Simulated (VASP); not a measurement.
Wanted: the native input for a VASP 6.6.1 run.

```
Task                   : single point
Functional             : LDA
Potentials or basis    : VASP PAW LDA potentials, release 64 (W_sv, S)
Cutoff                 : 500 eV
k mesh                 : 6 × 6 × 1
Occupations            : gaussian, width 0.1 eV
Spin                   : no spin polarisation
Dipole correction      : no
Further INCAR settings : ALGO = Normal; EDIFF = 1e-06; NBANDS = 64
```

The structure of WS2 lies in POSCAR:

```
WS2
1.0
    3.1831225500      0.0000000000      0.0000000000
   -1.5915612800      2.7566650000      0.0000000000
    0.0000000000      0.0000000000     35.1805582100
W S
4 8
Direct
    0.6666666700      0.3333333300      0.4076833900
    0.6666666700      0.3333333300      0.7766000000
    0.3333333300      0.6666666700      0.2234000000
    0.3333333300      0.6666666700      0.5923166100
    0.6666666700      0.3333333300      0.1788503600
    0.6666666700      0.3333333300      0.5479763100
    0.3333333300      0.6666666700      0.3633789300
    0.3333333300      0.6666666700      0.7322581600
    0.6666666700      0.3333333300      0.2677418400
    0.6666666700      0.3333333300      0.6366210700
    0.3333333300      0.6666666700      0.4520236900
    0.3333333300      0.6666666700      0.8211496400
```

The input as run:

INCAR

```
ALGO = Normal
EDIFF = 1E-6
ENCUT = 500
GGA = CA
GGA_COMPAT = False
ISIF = 2
ISMEAR = 0
LASPH = True
LCHARG = False
LREAL = False
LWAVE = False
NBANDS = 64
NELM = 120
PREC = Accurate
SIGMA = 0.1
```

KPOINTS

```
k-points
0
Gamma
  6 6 1
```

Potentials or basis: VASP PAW LDA potentials, release 64 (W_sv, S).

The run is started by

```console
$ cat potpaw_LDA.64/W_sv/POTCAR potpaw_LDA.64/S/POTCAR > POTCAR
$ mpirun -np 1 vasp_std > vasp.out
```

Results of the run:

* Largest force: 0.489 eV/Å
* Band gap on the k mesh: 1.28 eV (least direct gap 1.74 eV)

Caveat: there is no dipole correction, which matters where the two faces differ; spin-orbit coupling is left out, which moves the levels of the heavy elements.

Run time: 5.3 min on 1 thread of Oxide Virtual Turin-like Processor (shared host), peak memory 0.32 GiB.
